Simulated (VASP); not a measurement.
Input of a VASP 6.6.1 run:

File INCAR:

```
  PREC = Accurate
  ENCUT = 520
  EDIFF = 1E-6
  ISMEAR = -1
  SIGMA = 0.01
  LREAL = False
  LASPH = True
  NELM = 120
  ALGO = Normal
  ISIF = 2
  LWAVE = False
  LCHARG = True
  GGA = PS
  LELF = True
  LVHAR = True
  NELECT = 130.0
  NBANDS = 86
  GGA_COMPAT = False
```

Contents of KPOINTS:

```
Automatic mesh
0
Gamma
  1 1 1
  0.25 0.25 0.25
```

The input POSCAR:

```
AlSi12N16
1.0
    7.6633883300      0.0000000000      0.0000000000
   -3.8316941700      6.6366889800      0.0000000000
    0.0000000000      0.0000000000      5.8522780000
Si N Al
12 16 1
Direct
    0.2340199300      0.8271043700      0.3751755000
    0.4112022700      0.2378652200      0.1274127400
    0.8255367600      0.5883703600      0.1278424400
    0.1739102300      0.4081154400      0.3744210700
    0.5923926900      0.7659134400      0.3742390600
    0.7621392900      0.1730933600      0.1267665900
    0.2376014100      0.8267721100      0.8724731100
    0.4071669300      0.2338023500      0.6251004100
    0.8256959100      0.5918757800      0.6249800600
    0.1739420400      0.4108002200      0.8716112600
    0.5879737600      0.7615455300      0.8716574300
    0.7659645200      0.1726946200      0.6242576900
    0.3335910600      0.6676800800      0.3717540500
    0.6663508200      0.3327109400      0.1299253000
    0.9706693700      0.6718737500      0.3752352800
    0.3072576300      0.9734572800      0.1240122700
    0.6631590700      0.6912082100      0.1239975800
    0.3277707200      0.2995863200      0.3754471800
    0.0280414200      0.3362601000      0.1229714500
    0.7020104900      0.0281476400      0.3738651600
    0.3329220300      0.6667562400      0.8694077800
    0.6661629500      0.3320722000      0.6277440100
    0.9715108300      0.6650610000      0.8766191400
    0.2981532800      0.9716434700      0.6254276300
    0.6714567000      0.6998293300      0.6237824600
    0.3364908600      0.3085299800      0.8751497300
    0.0290116800      0.3283344100      0.6241389800
    0.6933339100      0.0261047000      0.8754372900
   -0.0009649600     -0.0009428800      0.0052874400
```

Potentials or basis: VASP PAW PBE potentials, release 64 (Si, N, Al).

Launch:

```console
$ cat potpaw_PBE.64/Si/POTCAR potpaw_PBE.64/N/POTCAR potpaw_PBE.64/Al/POTCAR > POTCAR
$ mpirun -np 1 vasp_std > vasp.out
```

**Question.** What does it give for the largest force?

**Answer.** 0.197 eV/Å.

Forces in eV/Å, atoms in the order of the input:
```
Si  -0.109 -0.072  0.008
Si  -0.032  0.104  0.013
Si   0.044 -0.055 -0.013
Si  -0.058  0.015 -0.004
Si  -0.017 -0.041  0.082
Si   0.061  0.110 -0.043
Si  -0.069 -0.113  0.057
Si   0.026  0.033 -0.086
Si   0.056 -0.018  0.013
Si  -0.056  0.074  0.016
Si   0.038 -0.108 -0.008
Si   0.103  0.065 -0.008
N   -0.023 -0.057  0.108
N    0.020  0.012 -0.093
N    0.119  0.060 -0.042
N    0.038 -0.187 -0.005
N    0.099  0.016 -0.123
N    0.042  0.020 -0.122
N   -0.033 -0.092  0.044
N   -0.079  0.035  0.045
N   -0.014 -0.015  0.089
N    0.025  0.066 -0.110
N    0.032  0.091 -0.059
N    0.072 -0.031 -0.043
N   -0.042 -0.014  0.116
N   -0.100 -0.028  0.129
N   -0.112 -0.063  0.041
N   -0.033  0.194 -0.012
Al   0.003 -0.002  0.008
```

Caveat: the cell carries a net charge on a neutralising background, which shifts energy and pressure; the PAW data sets were made with another functional, which shifts forces and pressure a little.

The PBEsol single point behind this (29 atoms in its input) took 8.7 min of wall time on one MPI rank of Intel Xeon 8259CL. The host was shared, so the time is rough.
